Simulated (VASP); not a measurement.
## AlN: single point with PBE+D3(BJ)

AlN, a slab with vacuum:

```
Al N
1.0
     3.12143    0.00000    0.00000
    -1.56072    2.70324    0.00000
     0.00000    0.00000   17.50000
Al N
2 2
Direct
  0.33333 0.66667 0.25714
  0.83333 0.66667 0.47257
  0.66667 0.33333 0.25714
  0.16667 0.33333 0.47257
```

This cell differs from its parent crystal: layers slid over each other.

```yaml
Program: VASP 6.6.1
Task: single point
Functional: PBE
Dispersion: D3(BJ)
Potentials_or_basis: VASP PAW PBE potentials, release 64 (Al, N)
Cutoff: 520 eV
k_mesh: 9 × 9 × 1
Occupations: gaussian, width 0.05 eV
Spin: no spin polarisation
Dipole_correction: yes
Further_INCAR_settings: ALGO = Normal; EDIFF = 1e-06; NBANDS = 16; NELMDL = -8
```

```
Largest force              : 0.165 eV/Å
Band gap on the k mesh     : 2.50 eV (least direct gap 3.25 eV)
Dispersion energy per atom : -0.129 eV
```

Forces in eV/Å, atoms in the order of the input:
```
Al   0.000 -0.031  0.162
Al   0.000 -0.031 -0.162
N    0.000  0.031 -0.022
N    0.000  0.031  0.022
```

Levels at points of the mesh, in eV from the valence-band top:
```tsv
k point	band 4	band 5	band 6	band 7	band 8	band 9	band 10	band 11	band 12	band 13
(0.00, 0.00, 0.00)	-1.84	-0.77	-0.77	-0.76	-0.74	2.50	3.85	4.99	5.92	6.27
```

Run time: 74 s on 1 thread of Intel Xeon 8481C, with other jobs on the host, peak memory 0.29 GiB.

Caveat: the cell differs from its parent crystal (layers slid over each other).
